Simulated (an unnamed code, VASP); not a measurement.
Two plane-wave programs on SiGe3O8

```
Si Ge O
1.0
    -0.01606    0.00001    4.42916
    -4.41459    2.85296    0.00025
    -4.41466   -2.85308    0.00024
Si Ge O
1 3 8
Direct
  0.00000 0.00000 0.00000
  0.00001 0.50000 0.50000
  0.50000 0.50000 0.00000
  0.50000 0.00000 0.50000
  0.70692 0.15221 0.15221
  0.68535 0.64908 0.64908
  0.31465 0.35092 0.35091
  0.29308 0.84779 0.84779
  0.81217 0.66836 0.14280
  0.81217 0.14280 0.66836
  0.18782 0.33164 0.85720
  0.18782 0.85720 0.33164
```

Change from the starting cell: cell x1, atoms moved at random (sigma 0.05 Å) and cell strained at random (1.5 %), then relaxed without symmetry.

Alike in both runs: functional PBE; k mesh 4 × 4 × 4; occupations gaussian, width 0.1 eV; no spin polarisation.

The unnamed code relaxed the structure, and its values are those at the end. VASP's run is a single point on that final structure, the one shown.

|  | VASP | unnamed code |
| --- | --- | --- |
| version | VASP 6.6.1 | unnamed code |
| potentials or method | VASP PAW PBE potentials, release 64 (Si, Ge_d, O) | scalar-relativistic, plane waves, PAW |
| plane-wave cutoff (eV) | 520 | 420 |
| valence electrons in the cell | 94 | 94 |

```csv
,VASP,unnamed code,unnamed code less VASP
gap on the k mesh at the Fermi level (eV),1.90,1.91,+0.008
least direct gap on the mesh (eV),1.90,1.91,+0.008
pressure (GPa),0.1,0.0,-0.12
rms of the force components (eV/Å),0.008,0.000,-0.0073
```

With one functional, cell and mesh, what is left measures potentials, basis and numerics.

Run times:

|  | unnamed code | VASP |
| --- | --- | --- |
| wall time | 39 s | not given |
| run on | 4 threads | 1 core |
| processor | AMD EPYC 7R43 (Zen 3) | AMD EPYC 7R13 |
| launch command | `dft run input.yaml --threads 4 --pin off --max-ram 8192MiB --backend cpu --events-out ev --progress --plain --runs-dir out` | `mpirun -np 1 vasp_std > vasp.out` |

Each time is that of a single run on a host shared with other jobs, which can slow it. The unnamed code's time covers its whole relaxation, of 8 steps. The unnamed code was a development build.
